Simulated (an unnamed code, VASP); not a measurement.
**AsP: VASP beside the unnamed code**

```
P As
1.0
     3.34500    0.00000    0.00000
    -1.67250    2.89685    0.00000
     0.00000    0.00000   28.00000
P As
1 1
Direct
  0.33333 0.66667 0.51013
  0.66667 0.33333 0.48988
```

Alike in both runs: task single point; functional PBE; dispersion D3(BJ); k mesh 9 × 9 × 1; occupations gaussian, width 0.02 eV; no spin polarisation.

|  | VASP | unnamed code |
| --- | --- | --- |
| version | VASP 6.6.1 | unnamed code |
| potentials or method | VASP PAW PBE potentials, release 64 (P, As), cutoff 400 eV | scalar-relativistic, plane waves, PAW |
| valence electrons in the cell | 10 | 20 |

|  | VASP | unnamed code | unnamed code less VASP |
| --- | --- | --- | --- |
| gap on the k mesh at the Fermi level (eV) | none | none | - |
| rms of the force components (eV/Å) | 3.552 | 3.510 | -0.0426 |
| work function, face that differs most (eV) | 3.99 | 4.02 | +0.033 |

Atom by atom the forces differ by 0.043 eV/Å (rms over components). A gap of «none» marks a metal or a gap that the smearing closes. VASP's potentials hold 10 valence electrons a cell and the unnamed code's 20, so a difference there can come from the potentials and not from the codes.

Cost of the runs:

|  | VASP | unnamed code |
| --- | --- | --- |
| wall time | not given | 3.7 s |
| run on | 1 core | 1 thread |
| processor | Intel Xeon 8259CL | Intel Xeon Platinum 8559C (Emerald Rapids) |
| launch command | `mpirun -np 1 vasp_std > vasp.out` | `dft run input.yaml --threads 1 --pin off --max-ram 3072MiB --backend cpu --events-out ev --progress --plain --runs-dir out` |

Each time is that of a single run on a host shared with other jobs, which can slow it. A run may also have computed things that aren't shown. The unnamed code was a development build.
